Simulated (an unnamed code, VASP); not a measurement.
One calculation of Ga3AsP2, two programs

```
P As Ga
1.0
     3.90596    0.00000    0.00000
    -1.95298    3.38266    0.00000
     0.00000    0.00000    9.56218
P As Ga
2 1 3
Direct
  0.00000 0.00000 0.00306
  0.33333 0.66667 0.33052
  0.66667 0.33333 0.66634
  0.33333 0.66667 0.08325
  0.66667 0.33333 0.41034
  0.00000 0.00000 0.75648
```

Alike in both runs: task single point; functional r2SCAN; k mesh 12 × 12 × 4; no spin polarisation.

|  | VASP | unnamed code |
| --- | --- | --- |
| version | VASP 6.6.1 | unnamed code |
| potentials or method | VASP PAW PBE potentials, release 64 (P, As, Ga_d) | plane waves, PAW |
| plane-wave cutoff (eV) | 520 | 500 |
| occupations | gaussian, width 0.01 eV | fixed |
| valence electrons in the cell | 54 | 64 |

VASP gave:

```
gap on the k mesh at the Fermi level (eV)                     : 1.62
pressure (GPa)                                                : 0.0
traceless stress, the component that is largest in VASP (GPa) : 0.09
rms of the force components (eV/Å)                            : 0.006
```

**Question.** Which values does the unnamed code return?

**Answer.** gap on the k mesh at the Fermi level (eV): 1.63; pressure (GPa): 0.0; traceless stress, the component that is largest in VASP (GPa): 0.09; rms of the force components (eV/Å): 0.001.

VASP's potentials were made for PBE, not for r2SCAN. Atom by atom the forces differ by 0.005 eV/Å (rms over components). VASP's potentials hold 54 valence electrons a cell and the unnamed code's 64, so a difference there can come from the potentials and not from the codes.

How long it took:

- unnamed code: 17 s of wall time on 2 threads of an Intel Xeon 6975P-C (Granite Rapids), started by `dft run input.yaml --threads 2 --pin off --max-ram 3686MiB --backend cpu --events-out ev --progress --plain --runs-dir out`.

Each run was timed once on a shared host, so it is rough. A time includes anything else that the run computed. The unnamed code was a development build.
